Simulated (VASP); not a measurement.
# SnS2 in VASP: relaxation of the atoms with PBE+D3(BJ)

Aim: the relaxation of the atoms of SnS2 with PBE+D3(BJ).

Everything below comes from runs of VASP 6.6.1. Logs are shortened: lines on timing, memory, paths and dates and some standing lists are left out, and cuts for length are marked.

## Step 1: The cell of the first run

The cell holds a slab with vacuum, 9 atoms: a = 3.669 Å, b = 3.669 Å, c = 29.576 Å, α = 90.00°, β = 90.00°, γ = 120.00°.

## Step 2: Relaxation of the atoms, PBE+D3(BJ)

File INCAR:

```
PREC     = Accurate       # precision mode
ENCUT    = 450            # plane-wave cutoff, eV
EDIFF    = 1E-7           # SCF threshold, eV
ISMEAR   = 0              # smearing method
SIGMA    = 0.05           # smearing width, eV
LREAL    = F              # projectors in reciprocal space
LASPH    = T              # aspherical terms in the spheres
NELM     = 120            # most SCF steps
ALGO     = Normal         # electronic algorithm
ISIF     = 2              # what is computed and relaxed
LWAVE    = F              # write WAVECAR
LCHARG   = F              # write CHGCAR
LDIPOL   = T            
IDIPOL   = 3            
DIPOL    = 0.5 0.5 0.500
GGA      = PE             # functional
IVDW     = 12             # dispersion correction
IBRION   = 2              # ionic algorithm
NSW      = 80             # ionic steps
EDIFFG   = -0.02          # ionic threshold
GGA_COMPAT= F            
NELMIN   = 4            
NELMDL   = -8           
KPAR     = 4
```

File KPOINTS:

```
Automatic mesh
0
Gamma
  9 9 1
```

File POSCAR:

```
SnS2
1.0
    3.6686266302      0.0000000000      0.0000000000
   -1.8343133151      3.1771238587      0.0000000000
    0.0000000000      0.0000000000     29.5760095722
S Sn
6 3
Direct
    0.6666666667      0.3333333333      0.2535839049
    0.3333333333      0.6666666667      0.3535550268
    0.6666666667      0.3333333333      0.4500144391
    0.3333333333      0.6666666667      0.5499855609
    0.6666666667      0.3333333333      0.6464449732
    0.3333333333      0.6666666667      0.7464160951
    0.0000000000      0.0000000000      0.3035694659
    0.0000000000      0.0000000000      0.5000000000
    0.0000000000      0.0000000000      0.6964305341
```

Potentials or basis: VASP PAW PBE potentials, release 64 (S, Sn_d).

Command:

```console
> cat potpaw_PBE.64/S/POTCAR potpaw_PBE.64/Sn_d/POTCAR > POTCAR
> mpirun -np 4 vasp_std > vasp.out
```

OUTCAR:

```text
PREC = Accurate
   ENCUT = 450
   EDIFF = 1E-7
   ISMEAR = 0
   LREAL = F
   LASPH = T
   NELM = 120
   ISIF = 2
   GGA = PE
   IVDW = 12
   IBRION = 2
   NSW = 80
   EDIFFG = -0.02
   NELMIN = 4
   NELMDL = -8
 IVDW          = 12

 ion  position               nearest neighbor table
   1  0.667  0.333  0.254-   7 2.58   7 2.58   7 2.58
   2  0.333  0.667  0.354-   7 2.58   7 2.58   7 2.58
   3  0.667  0.333  0.450-   8 2.58   8 2.58   8 2.58
   4  0.333  0.667  0.550-   8 2.58   8 2.58   8 2.58
   5  0.667  0.333  0.646-   9 2.58   9 2.58   9 2.58
   6  0.333  0.667  0.746-   9 2.58   9 2.58   9 2.58
   7  0.000  0.000  0.304-   2 2.58   2 2.58   2 2.58   1 2.58   1 2.58   1 2.58
   8  0.000  0.000  0.500-   3 2.58   4 2.58   4 2.58   3 2.58   3 2.58   4 2.58
   9  0.000  0.000  0.696-   5 2.58   5 2.58   5 2.58   6 2.58   6 2.58   6 2.58

  LATTYP: Found a hexagonal cell.
 ALAT       =     3.6686266302
 C/A-ratio  =     8.0618750703

  Lattice vectors:

 A1 = (   3.6686266302,   0.0000000000,   0.0000000000)
 A2 = (  -1.8343133151,   3.1771238587,   0.0000000000)
 A3 = (   0.0000000000,   0.0000000000,  29.5760095722)

Analysis of symmetry for initial positions (statically):
=====================================================================
 Subroutine PRICEL returns:
 Original cell was already a primitive cell.

 Routine SETGRP: Setting up the symmetry group for a
 hexagonal supercell.

 Subroutine GETGRP returns: Found 12 space group operations
 (whereof 12 operations were pure point group operations)
 out of a pool of 24 trial point group operations.

The static configuration has the point symmetry D_3d.

Analysis of symmetry for dynamics (positions and initial velocities):
=====================================================================
 Subroutine PRICEL returns:
 Original cell was already a primitive cell.

 Routine SETGRP: Setting up the symmetry group for a
 hexagonal supercell.

 Subroutine GETGRP returns: Found 12 space group operations
 (whereof 12 operations were pure point group operations)
 out of a pool of 24 trial point group operations.

The dynamic configuration has the point symmetry D_3d.

 Subroutine INISYM returns: Found 12 space group operations
 (whereof 12 operations are pure point group operations),
 and found     1 'primitive' translations

----------------------------------------------------------------------------------------

                                     Primitive cell

  volume of cell :     344.7285

  direct lattice vectors                    reciprocal lattice vectors
     3.668626630  0.000000000  0.000000000     0.272581568  0.157375042  0.000000000
    -1.834313315  3.177123859  0.000000000     0.000000000  0.314750084  0.000000000
     0.000000000  0.000000000 29.576009572     0.000000000  0.000000000  0.033811187

  length of vectors
     3.668626630  3.668626630 29.576009572     0.314750084  0.314750084  0.033811187

  position of ions in fractional coordinates (direct lattice)
     0.666666667  0.333333333  0.253583905
     0.333333333  0.666666667  0.353555027
     0.666666667  0.333333333  0.450014439
     0.333333333  0.666666667  0.549985561
     0.666666667  0.333333333  0.646444973
     0.333333333  0.666666667  0.746416095
     0.000000000  0.000000000  0.303569466
     0.000000000  0.000000000  0.500000000
     0.000000000  0.000000000  0.696430534

  ion indices of the primitive-cell ions
   primitive index   ion index
                 1           1
                 2           2
                 3           3
                 4           4
[... 89 lines left out ...]
   GGA     = PE    functional components
   LHFCALC =     F    Hartree Fock is set to
   AEXX    =    0.0000 exact exchange contribution
   IVDW    =    12    specifies the selected vdW correction
   LEPSILON=     F    determine dielectric tensor
   LRPA    =     F    only Hartree local field effects (RPA)
 conjugate gradient relaxation of ions
 non-spin polarized calculation
 Gauss-broadening in eV      SIGMA  =   0.05
  energy-cutoff  :      450.00
  volume of cell :      344.73
 maximum number of plane-waves:      7519
 NGX is ok and might be reduce to    28

 dipolmoment           0.000000      0.000000     -0.000000 electrons x Angstroem

--------------------------------------- Ionic step        1  -------------------------------------------

 number of electron      78.0000025 magnetization

 Free energy of the ion-electron system (eV)
  ---------------------------------------------------
  ext. energy  EPLUGINS =         0.00000000
  ---------------------------------------------------
  free energy    TOTEN  =       -39.51654398 eV

  energy without entropy =      -39.51654398  energy(sigma->0) =      -39.51654398

------------------------ aborting loop because EDIFF is reached ----------------------------------------

 Edisp (eV)   -2.65186

 E8    (eV) :    -1.1083

  FORCE on cell =-STRESS in cart. coord.  units (eV):
  Direction    XX          YY          ZZ          XY          YZ          ZX
  --------------------------------------------------------------------------------------
  -------------------------------------------------------------------------------------
  Total      -0.12836    -0.12836     0.05392     0.00000     0.00000    -0.00000
  in kB      -0.59659    -0.59659     0.25062     0.00000     0.00000    -0.00000
  external pressure =       -0.31 kB  Pullay stress =        0.00 kB

 VOLUME and BASIS-vectors are now :
 -----------------------------------------------------------------------------
  energy-cutoff  :      450.00
  volume of cell :      344.73
      direct lattice vectors                 reciprocal lattice vectors
     3.668626630  0.000000000  0.000000000     0.272581568  0.157375042  0.000000000
    -1.834313315  3.177123859  0.000000000     0.000000000  0.314750084  0.000000000
     0.000000000  0.000000000 29.576009572     0.000000000  0.000000000  0.033811187

 POSITION                                       TOTAL-FORCE (eV/Angst)
 -----------------------------------------------------------------------------------
      1.83431      1.05904      7.50000        -0.000000      0.000000     -0.032787
     -0.00000      2.11808     10.45675         0.000000     -0.000000      0.008087
      1.83431      1.05904     13.30963        -0.000000      0.000000      0.002859
     -0.00000      2.11808     16.26638        -0.000000     -0.000000     -0.002859
      1.83431      1.05904     19.11926         0.000000      0.000000     -0.008087
     -0.00000      2.11808     22.07601         0.000000     -0.000000      0.032787
      0.00000      0.00000      8.97837        -0.000000      0.000000      0.022655
      0.00000      0.00000     14.78800        -0.000000      0.000000      0.000000
      0.00000      0.00000     20.59764        -0.000000      0.000000     -0.022655
 -----------------------------------------------------------------------------------
    total drift:                                0.000000     -0.000000      0.000000

  FREE ENERGIE OF THE ION-ELECTRON SYSTEM (eV)
  ---------------------------------------------------
  free  energy   TOTEN  =       -42.1684010762 eV

  energy  without entropy=      -42.1684010762  energy(sigma->0) =      -42.16840108

--------------------------------------- Ionic step        2  -------------------------------------------

 number of electron      78.0000025 magnetization

 dipolmoment           0.000000      0.000000      0.000000 electrons x Angstroem

 Free energy of the ion-electron system (eV)
  ---------------------------------------------------
  ext. energy  EPLUGINS =         0.00000000
  ---------------------------------------------------
  free energy    TOTEN  =       -39.51673344 eV

  energy without entropy =      -39.51673344  energy(sigma->0) =      -39.51673344

 E-fermi :   0.2566     XC(G=0):  -6.0418

 val. band max:        0.0149659832   @ k =   0.1111   0.1111   0.0000
 cond. band min:       1.4932368930   @ k =   0.4444   0.0000   0.0000
 fundamental gap:      1.4782709097
 Fermi energy:         0.2566314037

 k-point     1 :       0.0000    0.0000    0.0000
  band No.  band energies     occupation
      1     -20.8591      2.00000
      2     -20.8591      2.00000
      3     -20.8527      2.00000
      4     -20.8527      2.00000
      5     -20.8527      2.00000
      6     -20.8527      2.00000
[... 577 lines left out ...]
     45       6.1179      0.00000
     46       6.1179      0.00000

------------------------ aborting loop because EDIFF is reached ----------------------------------------

 vacuum level on the upper side and lower side of the slab       (xc-potential included)        -0.153        -0.153

 Edisp (eV)   -2.65175

 E8    (eV) :    -1.1083

  FORCE on cell =-STRESS in cart. coord.  units (eV):
  Direction    XX          YY          ZZ          XY          YZ          ZX
  --------------------------------------------------------------------------------------
  -------------------------------------------------------------------------------------
  Total      -0.15359    -0.15359    -0.00378     0.00000     0.00000    -0.00000
  in kB      -0.71382    -0.71382    -0.01756     0.00000     0.00000    -0.00000
  external pressure =       -0.48 kB  Pullay stress =        0.00 kB

 VOLUME and BASIS-vectors are now :
 -----------------------------------------------------------------------------
  energy-cutoff  :      450.00
  volume of cell :      344.73
      direct lattice vectors                 reciprocal lattice vectors
     3.668626630  0.000000000  0.000000000     0.272581568  0.157375042  0.000000000
    -1.834313315  3.177123859  0.000000000     0.000000000  0.314750084  0.000000000
     0.000000000  0.000000000 29.576009572     0.000000000  0.000000000  0.033811187

 POSITION                                       TOTAL-FORCE (eV/Angst)
 -----------------------------------------------------------------------------------
      1.83431      1.05904      7.49842        -0.000000      0.000000     -0.006149
     -0.00000      2.11808     10.45714         0.000000      0.000000      0.013262
      1.83431      1.05904     13.30977         0.000000      0.000000      0.001505
     -0.00000      2.11808     16.26624        -0.000000     -0.000000     -0.001505
      1.83431      1.05904     19.11887         0.000000     -0.000000     -0.013262
     -0.00000      2.11808     22.07759         0.000000     -0.000000      0.006149
      3.66863      0.00000      8.97947        -0.000000     -0.000000     -0.009633
      3.66863      0.00000     14.78800        -0.000000      0.000000     -0.000000
      3.66863      0.00000     20.59654        -0.000000      0.000000      0.009633
 -----------------------------------------------------------------------------------
    total drift:                                0.000000     -0.000000      0.000000

  FREE ENERGIE OF THE ION-ELECTRON SYSTEM (eV)
  ---------------------------------------------------
  free  energy   TOTEN  =       -42.1684836637 eV

  energy  without entropy=      -42.1684836637  energy(sigma->0) =      -42.16848366

 reached required accuracy - stopping structural energy minimisation

 vacuum level on the upper side and lower side of the slab         6.533         6.533
```

Run time: 4.1 min. Hardware: 4 MPI ranks of Oxide Virtual Turin-like, shared host; peak memory 0.5 GiB.

Results:

```yaml
Free_energy: -42.1685 eV
Energy_gained_by_relaxing: 0.0 meV/atom
Ionic_steps: 2
Largest_force_after_relaxing: 0.013 eV/Å
Band_gap_on_the_k_mesh: 1.48 eV (least direct gap 1.72 eV)
Dispersion_energy_per_atom: -0.295 eV
```

Forces in eV/Å, atoms in the order of the input:
```
S    0.000  0.000 -0.006
S    0.000  0.000  0.013
S    0.000  0.000  0.002
S    0.000  0.000 -0.002
S    0.000  0.000 -0.013
S    0.000  0.000  0.006
Sn   0.000  0.000 -0.010
Sn   0.000  0.000  0.000
Sn   0.000  0.000  0.010
```

Final structure:
```
CELL_PARAMETERS angstrom
3.66863 0.00000 0.00000
-1.83431 3.17712 0.00000
0.00000 0.00000 29.57601
ATOMIC_POSITIONS crystal
S 0.66667 0.33333 0.25353
S 0.33333 0.66667 0.35357
S 0.66667 0.33333 0.45002
S 0.33333 0.66667 0.54998
S 0.66667 0.33333 0.64643
S 0.33333 0.66667 0.74647
Sn 0.00000 0.00000 0.30361
Sn 0.00000 0.00000 0.50000
Sn 0.00000 0.00000 0.69639
```

Levels at points of the mesh, in eV from the valence-band top:
| k point | band 35 | band 36 | band 37 | band 38 | band 39 | band 40 | band 41 | band 42 | band 43 | band 44 |
| --- | --- | --- | --- | --- | --- | --- | --- | --- | --- | --- |
| (0.00, 0.00, 0.00) | -0.21 | -0.21 | -0.21 | -0.17 | -0.17 | 2.05 | 2.50 | 2.94 | 3.70 | 3.74 |

Caveat: spin-orbit coupling is left out, which moves the levels of the heavy elements.
